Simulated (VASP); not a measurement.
**RaS: single point with PBE**

The system is RaS.

```
Ra S
1.0
     4.55580    0.00000    0.00000
    -2.27790    3.94544    0.00000
     0.00000    0.00000    4.11246
Ra S
1 1
Cartesian
  0.0000 0.0000 0.0000
  2.2779 1.3151 2.0562
```

```
Program                : VASP 6.6.1
Task                   : single point
Functional             : PBE
Potentials or basis    : VASP PAW PBE potentials, release 64 (Ra_sv, S)
Cutoff                 : 500 eV
k mesh                 : 6 × 6 × 4
Occupations            : gaussian, width 0.05 eV
Spin                   : no spin polarisation
Dipole correction      : no
Further INCAR settings : ALGO = Normal; EDIFF = 1e-06; NBANDS = 15
```

```
Pressure               : -1.1 GPa
Band gap on the k mesh : 1.99 eV
```

Stress tensor (GPa, compression positive):
```
-1.23  0.00  0.00
 0.00 -1.23  0.00
 0.00  0.00 -0.81
```

Levels at points of the mesh, in eV from the valence-band top:
| k point | band 4 | band 5 | band 6 | band 7 | band 8 | band 9 | band 10 | band 11 | band 12 | band 13 |
| --- | --- | --- | --- | --- | --- | --- | --- | --- | --- | --- |
| (0.00, 0.00, 0.00) | -10.31 | -10.13 | -0.72 | -0.72 | 0.00 | 1.99 | 2.53 | 5.64 | 5.64 | 7.13 |
| (0.50, 0.00, 0.00) | -10.03 | -9.30 | -1.86 | -0.57 | -0.38 | 2.46 | 5.21 | 5.97 | 6.37 | 6.52 |
| (0.00, 0.00, 0.50) | -10.19 | -9.02 | -2.33 | -0.67 | -0.67 | 4.27 | 4.27 | 4.46 | 4.95 | 4.95 |
| (0.50, 0.00, 0.50) | -10.31 | -10.06 | -1.38 | -1.12 | -0.99 | 3.69 | 4.82 | 7.33 | 7.39 | 7.88 |

Run time: 22 s on 1 thread of AMD EPYC 9R45 96-Core Processor (Zen 5) (shared host), peak memory 0.17 GiB.

Caveat: spin-orbit coupling is left out, which moves the levels of the heavy elements. A k mesh can miss the band edges.
